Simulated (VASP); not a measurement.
EuHg2:

```
Eu Hg
1.0
     4.97000    0.00000    0.00000
    -2.48500    4.30415    0.00000
     0.00000    0.00000    3.70500
Eu Hg
1 2
Direct
  0.00000 0.00000 0.00000
  0.33333 0.66667 0.50000
  0.66667 0.33333 0.50000
```

Base run:

* Program: VASP 6.6.1
* Functional: LDA
* Potentials or basis: VASP PAW PBE potentials, release 64 (Eu, Hg_sv_GW)
* Cutoff: 550 eV
* k mesh: 6 × 6 × 7
* Occupations: fermi-dirac, width 0.05 eV
* Spin: collinear spin, ferromagnetic start
* Starting moments: [7.0, 0.0, 0.0] μB
* Hubbard terms: Eu f U = 4.0 eV

Its results: pressure -2.8 GPa; net moment 7.21 μB per cell; site moments Eu +6.74; Hg +0.02 μB.

Q: The run is repeated on the same cell with these changes: hubbard terms from Eu f U = 4.0 eV to Eu f U = 6.0 eV. What comes out?

A: Pressure -2.4 GPa; net moment 7.28 μB per cell; site moments Eu +6.78; Hg +0.03 μB.

Caveats: the PAW data sets were made with another functional, which shifts forces and pressure a little.

Time and hardware: of two timed runs behind this (LDA+U single point; inputs of 3 atoms), the shorter needed 2.9 min of wall time and the longer 8.6 min, on one MPI rank of AMD EPYC 7R43 (Zen 3) or Intel Xeon Platinum 8488C (Sapphire Rapids). The hosts were shared with other jobs, which can slow a run.
